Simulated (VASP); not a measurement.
Here is a VASP 6.6.1 calculation.

INCAR

```
  ALGO = Normal
  EDIFF = 1E-6
  ENCUT = 600
  GGA = PS
  GGA_COMPAT = False
  ISIF = 2
  ISMEAR = -1
  ISPIN = 2
  IVDW = 12
  LASPH = True
  LCHARG = False
  LMAXMIX = 4
  LORBIT = 11
  LREAL = False
  LWAVE = False
  MAGMOM = 2 2 0 0 0 0
  NBANDS = 38
  NELM = 200
  PREC = Accurate
  SIGMA = 0.05
```

KPOINTS

```
k-points
0
Gamma
  6 6 9
```

Contents of POSCAR:

```
VO2
1.0
    4.4151925128      0.0000000000      0.0000000000
    0.0000000000      4.4151925128      0.0000000000
    0.0000000000      0.0000000000      2.9823009287
V O
2 4
Direct
    0.5000000000      0.5000000000      0.5000000000
    0.0000000000      0.0000000000      0.0000000000
    0.2003580000      0.7996420000      0.5000000000
    0.7996420000      0.2003580000      0.5000000000
    0.7003580000      0.7003580000      0.0000000000
    0.2996420000      0.2996420000      0.0000000000
```

Potentials or basis: VASP PAW PBE potentials, release 64 (V_sv, O).

Command:

```sh
$ cat potpaw_PBE.64/V_sv/POTCAR potpaw_PBE.64/O/POTCAR > POTCAR
$ mpirun -np 1 vasp_std > vasp.out
```

(1) What does it give for the pressure?

(2) Estimate the site moments.

(3) What does it give for the net moment?

Results:

(1) -5.8 GPa.

(2) V +1.05; O -0.05 μB.

(3) 2.00 μB per cell.

Caveat: the stress differs along the axes, from -20 to 1 GPa; the PAW data sets were made with another functional, which shifts forces and pressure a little.

Cost: the PBEsol+D3(BJ) single point behind this (6 atoms in its input) took 3.5 min on one MPI rank of virtual AMD Turin. The host was shared, so the time is rough.
